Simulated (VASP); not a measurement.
# InReS4 (P4/mmm) in VASP: relaxation of cell and atoms with PBE

Aim: the relaxation of cell and atoms of InReS4 with PBE.

Everything below comes from runs of VASP 6.6.1. Logs are shortened: lines on timing, memory, paths and dates and some standing lists are left out, and cuts for length are marked.

### 1 The cell of the first run

It takes space group P4/mmm (No. 123, tetragonal). Conventional cell: a = 4.279 Å, b = 4.279 Å, c = 6.051 Å, α = 90.00°, β = 90.00°, γ = 90.00°. In (site symmetry 4/mmm) has 8 S at 2.70 Å within 3.6 Å. Re (site symmetry 4/mmm) has 8 S at 2.54 Å within 3.4 Å. Within 3.4 Å of S (site symmetry 2mm) lie 2 Re at 2.54 Å and 2 In at 2.70 Å and 6 S at 2.74 to 3.31 Å.

The cell was generated, and may not be a known phase.

### 2 Relaxation of cell and atoms, PBE, collinear spin

INCAR

```
ALGO = Normal
EDIFF = 1E-6
EDIFFG = -0.04
ENCUT = 600
GGA = PE
IBRION = 2
ISIF = 3
ISMEAR = 0
ISPIN = 2
LASPH = T
LCHARG = F
LMAXMIX = 4
LORBIT = 11
LREAL = F
LWAVE = F
MAGMOM = 0 1 0 0 0 0
NELM = 150
NSW = 90
PREC = Accurate
SIGMA = 0.1
```

KPOINTS

```
k-points
0
Gamma
  4 4 4
```

POSCAR

```
InReS4
1.0
    4.2786088000      0.0000000000      0.0000000000
    0.0000000000      4.2786088000      0.0000000000
    0.0000000000      0.0000000000      6.0508179600
In Re S
1 1 4
Direct
    0.0000000000      0.0000000000      0.0000000000
    0.5000000000      0.5000000000      0.5000000000
    0.5000000000      0.0000000000      0.7265759700
    0.0000000000      0.5000000000      0.2734240300
    0.5000000000      0.0000000000      0.2734240300
    0.0000000000      0.5000000000      0.7265759700
```

Potentials or basis: VASP PAW PBE potentials, release 64 (In_d, Re, S).

Run with:

```
> cat potpaw_PBE.64/In_d/POTCAR potpaw_PBE.64/Re/POTCAR potpaw_PBE.64/S/POTCAR > POTCAR
> mpirun -np 1 vasp_std > vasp.out
```

OUTCAR:

```text
EDIFF = 1E-6
   EDIFFG = -0.04
   ENCUT = 600
   GGA = PE
   IBRION = 2
   ISIF = 3
   ISMEAR = 0
   ISPIN = 2
   LASPH = T
   LORBIT = 11
   LREAL = F
   NELM = 150
   NSW = 90
   PREC = Accurate

 ion  position               nearest neighbor table
   1  0.000  0.000  0.000-   3 2.70   4 2.70   5 2.70   6 2.70   4 2.70   6 2.70   3 2.70   5 2.70

   2  0.500  0.500  0.500-   3 2.54   4 2.54   5 2.54   6 2.54   3 2.54   5 2.54   4 2.54   6 2.54

   3  0.500  0.000  0.727-   2 2.54   2 2.54   1 2.70   1 2.70   5 2.74
   4  0.000  0.500  0.273-   2 2.54   2 2.54   1 2.70   1 2.70   6 2.74
   5  0.500  0.000  0.273-   2 2.54   2 2.54   1 2.70   1 2.70   3 2.74
   6  0.000  0.500  0.727-   2 2.54   2 2.54   1 2.70   1 2.70   4 2.74

  LATTYP: Found a simple tetragonal cell.
 ALAT       =     4.2786088000
 C/A-ratio  =     1.4142021958

  Lattice vectors:

 A1 = (   4.2786088000,   0.0000000000,   0.0000000000)
 A2 = (   0.0000000000,   4.2786088000,   0.0000000000)
 A3 = (   0.0000000000,   0.0000000000,   6.0508179600)

Analysis of symmetry for initial positions (statically):
=====================================================================
 Subroutine PRICEL returns:
 Original cell was already a primitive cell.

 Routine SETGRP: Setting up the symmetry group for a
 simple tetragonal supercell.

 Subroutine GETGRP returns: Found 16 space group operations
 (whereof 16 operations were pure point group operations)
 out of a pool of 16 trial point group operations.

The static configuration has the point symmetry D_4h.

Analysis of symmetry for dynamics (positions and initial velocities):
=====================================================================
 Subroutine PRICEL returns:
 Original cell was already a primitive cell.

 Routine SETGRP: Setting up the symmetry group for a
 simple tetragonal supercell.

 Subroutine GETGRP returns: Found 16 space group operations
 (whereof 16 operations were pure point group operations)
 out of a pool of 16 trial point group operations.

The dynamic configuration has the point symmetry D_4h.

Analysis of structural, dynamic, and magnetic symmetry:
=====================================================================
 Subroutine PRICEL returns:
 Original cell was already a primitive cell.

 Routine SETGRP: Setting up the symmetry group for a
 simple tetragonal supercell.

 Subroutine GETGRP returns: Found 16 space group operations
 (whereof 16 operations were pure point group operations)
 out of a pool of 16 trial point group operations.

The overall configuration has the point symmetry D_4h.

 Subroutine INISYM returns: Found 16 space group operations
 (whereof 16 operations are pure point group operations),
 and found     1 'primitive' translations

----------------------------------------------------------------------------------------

                                     Primitive cell

  volume of cell :     110.7693

  direct lattice vectors                    reciprocal lattice vectors
     4.278608800  0.000000000  0.000000000     0.233720830  0.000000000  0.000000000
     0.000000000  4.278608800  0.000000000     0.000000000  0.233720830  0.000000000
     0.000000000  0.000000000  6.050817960     0.000000000  0.000000000  0.165266912

  length of vectors
     4.278608800  4.278608800  6.050817960     0.233720830  0.233720830  0.165266912

  position of ions in fractional coordinates (direct lattice)
     0.000000000  0.000000000  0.000000000
     0.500000000  0.500000000  0.500000000
     0.500000000  0.000000000  0.726575970
     0.000000000  0.500000000  0.273424030
     0.500000000  0.000000000  0.273424030
     0.000000000  0.500000000  0.726575970

  ion indices of the primitive-cell ions
   primitive index   ion index
                 1           1
                 2           2
                 3           3
                 4           4
                 5           5
                 6           6

----------------------------------------------------------------------------------------

 KPOINTS: k-points

Automatic generation of k-mesh.
 Grid dimensions read from file:
 generate k-points for:    4    4    4

 Generating k-lattice:

  Cartesian coordinates                     Fractional coordinates (reciprocal lattice)
     0.058430208  0.000000000  0.000000000     0.250000000  0.000000000  0.000000000
     0.000000000  0.058430208  0.000000000     0.000000000  0.250000000  0.000000000
     0.000000000  0.000000000  0.041316728     0.000000000  0.000000000  0.250000000

  Length of vectors
     0.058430208  0.058430208  0.041316728

  Shift w.r.t. Gamma in fractional coordinates (k-lattice)
     0.000000000  0.000000000  0.000000000

 Subroutine IBZKPT returns following result:
 ===========================================

 Found     18 irreducible k-points:

 Following reciprocal coordinates:
            Coordinates               Weight
  0.000000  0.000000  0.000000      1.000000
  0.250000  0.000000  0.000000      4.000000
  0.500000  0.000000  0.000000      2.000000
  0.250000  0.250000  0.000000      4.000000
  0.500000  0.250000  0.000000      4.000000
  0.500000  0.500000  0.000000      1.000000
[... 10 lines left out ...]
  0.500000  0.250000  0.500000      4.000000
  0.500000  0.500000  0.500000      1.000000
   k-points           NKPTS =     18   k-points in BZ     NKDIM =     18   number of bands    NBANDS=     27
   number of dos      NEDOS =    301   number of ions     NIONS =      6
   total plane-waves  NPLWV =  62208
   dimension x,y,z NGX =    36 NGY =   36 NGZ =   48
   dimension x,y,z NGXF=    72 NGYF=   72 NGZF=   96
   ions per type =               1   1   4
   NGX,Y,Z   is equivalent  to a cutoff of  13.99, 13.99, 13.19 a.u.
   NGXF,Y,Z  is equivalent  to a cutoff of  27.98, 27.98, 26.38 a.u.
 SYSTEM =  unknown system
   PREC   = accura    normal or accurate (medium, high low for compatibility)
   ISTART =      0    job   : 0-new  1-cont  2-samecut
   ICHARG =      2    charge: 1-file 2-atom 10-const
   ISPIN  =      2    spin polarized calculation?
   LNONCOLLINEAR =      F non collinear calculations
   LSORBIT =      F    spin-orbit coupling
   LASPH  =      T    aspherical Exc in radial PAW
   ENCUT  =  600.0 eV  44.10 Ry    6.64 a.u.   8.55  8.55 12.08*2*pi/ulx,y,z
   NELM   =    150;   NELMIN=  2; NELMDL= -5     # of ELM steps
   EDIFF  = 0.1E-05   stopping-criterion for ELM
   LREAL  =      F    real-space projection
   EDIFFG = -.4E-01   stopping-criterion for IOM
   NSW    =     90    number of steps for IOM
   IBRION =      2    ionic relax: 0-MD 1-quasi-New 2-CG
   NFREE  =      1    steps in history (QN), initial steepest desc. (CG)
   ISIF   =      3    stress and relaxation
   ISYM   =      2    0-nonsym 1-usesym 2-fastsym
   POTIM  = 0.5000    time-step for ionic-motion
   TEBEG  =    0.0;   TEEND  =   0.0 temperature during run
   PSTRESS=    0.0 pullay stress
   NELECT =      44.0000    total number of electrons
   NUPDOWN=      -1.0000    fix difference up-down
   EMIN   =  10.00;   EMAX   =-10.00  energy-range for DOS
   EFERMI =   0.00;   METHOD = LEGACY
   ISMEAR =     0;   SIGMA  =   0.10  broadening in eV -4-tet -1-fermi 0-gaus
   EFERMI_NEDOS =   21; number of points for ismear=-14 and -15
   IALGO  =     38    algorithm
   IMIX   =      4    mixing-type and parameters
     AMIX     =   0.40;   BMIX     =  1.00
     AMIX_MAG =   1.60;   BMIX_MAG =  1.00
  volume/ion in A,a.u.               =      18.46       124.58
  Fermi-wavevector in a.u.,A,eV,Ry     =   1.203426  2.274145 19.704414  1.448234
  Thomas-Fermi vector in A             =   2.339179
   LORBIT       =     11    0 simple, 1 ext, 2 COOP (PROOUT), +10 PAW based schemes
   GGA     = PE    functional components
   LHFCALC =     F    Hartree Fock is set to
   AEXX    =    0.0000 exact exchange contribution
   IVDW    =     0    specifies the selected vdW correction
   LEPSILON=     F    determine dielectric tensor
   LRPA    =     F    only Hartree local field effects (RPA)
 conjugate gradient relaxation of ions
 spin polarized calculation
 Gauss-broadening in eV      SIGMA  =   0.10
  energy-cutoff  :      600.00
  volume of cell :      110.77
 maximum number of plane-waves:      3736
 NGX is ok and might be reduce to    36

--------------------------------------- Ionic step        1  -------------------------------------------

 number of electron      43.9999998 magnetization       0.0003511

 Free energy of the ion-electron system (eV)
  ---------------------------------------------------
  ext. energy  EPLUGINS =         0.00000000
  ---------------------------------------------------
  free energy    TOTEN  =       -31.33928387 eV

  energy without entropy =      -31.32498472  energy(sigma->0) =      -31.33213429

------------------------ aborting loop because EDIFF is reached ----------------------------------------

  FORCE on cell =-STRESS in cart. coord.  units (eV):
  Direction    XX          YY          ZZ          XY          YZ          ZX
  --------------------------------------------------------------------------------------
  -------------------------------------------------------------------------------------
  Total       -0.4881868     -0.4881868      1.2833895      0.0000000     -0.0000000     -0.0000000
  in kB       -7.0611813     -7.0611813     18.5630713      0.0000000     -0.0000000     -0.0000000
  external PRESSURE =       1.4802362 kB  Pullay stress =       0.0000000 kB
[... 195 lines left out ...]
--------------------------------------- Ionic step        6  -------------------------------------------

 number of electron      44.0000005 magnetization      -0.0000043

 number of electron      44.0000005 magnetization       0.0000007

 Free energy of the ion-electron system (eV)
  ---------------------------------------------------
  ext. energy  EPLUGINS =         0.00000000
  ---------------------------------------------------
  free energy    TOTEN  =       -31.43723672 eV

  energy without entropy =      -31.42172060  energy(sigma->0) =      -31.42947866

 E-fermi :   6.5699     XC(G=0): -10.6029

 val. band max:        6.5504790564   @ k =   0.5000   0.0000   0.0000
 cond. band min:       6.5757327393   @ k =   0.5000   0.0000   0.0000
 fundamental gap:      0.0252536828
 Fermi energy:         6.5699380508

 spin component 1

 k-point     1 :       0.0000    0.0000    0.0000
  band No.  band energies     occupation
      1      -8.7441      1.00000
      2      -8.0163      1.00000
      3      -7.8153      1.00000
      4      -7.8153      1.00000
      5      -7.7561      1.00000
      6      -7.7189      1.00000
[... 529 lines left out ...]
     26       8.0963      0.00000
     27      10.5774      0.00000
 Fermi energy:         6.5699380508

 spin component 2

 k-point     1 :       0.0000    0.0000    0.0000
  band No.  band energies     occupation
      1      -8.7441      1.00000
      2      -8.0163      1.00000
      3      -7.8153      1.00000
      4      -7.8153      1.00000
      5      -7.7561      1.00000
      6      -7.7189      1.00000
[... 562 lines left out ...]
  FREE ENERGIE OF THE ION-ELECTRON SYSTEM (eV)
  ---------------------------------------------------
  free  energy   TOTEN  =       -31.4372367237 eV

  energy  without entropy=      -31.4217205964  energy(sigma->0) =      -31.42947866

 reached required accuracy - stopping structural energy minimisation

 total charge

# of ion       s       p       d       tot
------------------------------------------
    1        0.793   0.560   9.926  11.279
    2        0.468   0.527   4.751   5.746
    3        1.377   2.263   0.000   3.640
    4        1.377   2.263   0.000   3.640
    5        1.377   2.263   0.000   3.640
    6        1.377   2.263   0.000   3.640
--------------------------------------------------
tot          6.768  10.139  14.676  31.584

 magnetization (x)

# of ion       s       p       d       tot
------------------------------------------
    1        0.000   0.000   0.000   0.000
    2       -0.000   0.000  -0.000  -0.000
    3       -0.000  -0.000   0.000  -0.000
    4       -0.000  -0.000   0.000  -0.000
    5       -0.000  -0.000   0.000  -0.000
    6       -0.000  -0.000   0.000  -0.000
--------------------------------------------------
tot         -0.000  -0.000  -0.000  -0.000
```

Wall time 9.5 min (1 thread of Intel Xeon 8259CL, shared host); peak memory 0.36 GiB.

What came out:

```yaml
Free_energy: -31.4372 eV
Relaxed_volume: 18.70 Å³/atom
Relaxed_cell: a = 4.225 Å, b = 4.225 Å, c = 6.284 Å, α = 90.00°, β = 90.00°, γ = 90.00°
Space_group_after_relaxing_to_0.1_Å: P4/mmm (No. 123)
Energy_gained_by_relaxing: 16.3 meV/atom
Ionic_steps: 6
Pressure_after_relaxing: -0.1 GPa
Largest_force_after_relaxing: 0.019 eV/Å
Band_gap_on_the_k_mesh: zero (filled and empty bands overlap)
Net_moment: 0.00 μB per cell
Valence_electrons_inside_the_program's_atomic_spheres: In 11.28; Re 5.75; S 3.64
```

Forces on the atoms (eV/Å):
```
In   0.000  0.000  0.000
Re   0.000  0.000  0.000
S    0.000  0.000 -0.019
S    0.000  0.000  0.019
S    0.000  0.000  0.019
S    0.000  0.000 -0.019
```

Step by step:
| step | energy change (eV) | largest force (eV/Å) | pressure (GPa) | volume (Å³) |
| --- | --- | --- | --- | --- |
| 1 | 0.0000 | 0.5841 | 0.15 | 110.77 |
| 2 | -0.0632 | 0.2800 | 0.29 | 111.04 |
| 3 | -0.0890 | 0.0848 | 0.71 | 111.33 |
| 4 | -0.0935 | 0.0122 | -0.91 | 113.02 |
| 5 | -0.0942 | 0.0162 | -0.47 | 112.54 |
| 6 | -0.0980 | 0.0189 | -0.06 | 112.21 |

Final structure:
```
In Re S
1.0
     4.22546    0.00000    0.00000
     0.00000    4.22546    0.00000
     0.00000    0.00000    6.28449
In Re S
1 1 4
Direct
  0.00000 0.00000 0.00000
  0.50000 0.50000 0.50000
  0.50000 0.00000 0.71666
  0.00000 0.50000 0.28334
  0.50000 0.00000 0.28334
  0.00000 0.50000 0.71666
```

Caveat: the k points lie up to 0.37 Å⁻¹ apart in the final cell, too coarse for converged energies and pressures of a metal; spin-orbit coupling is left out, which moves the levels of the heavy elements.

The gap in the log of VASP goes by the Fermi energy; the results here count the filled bands.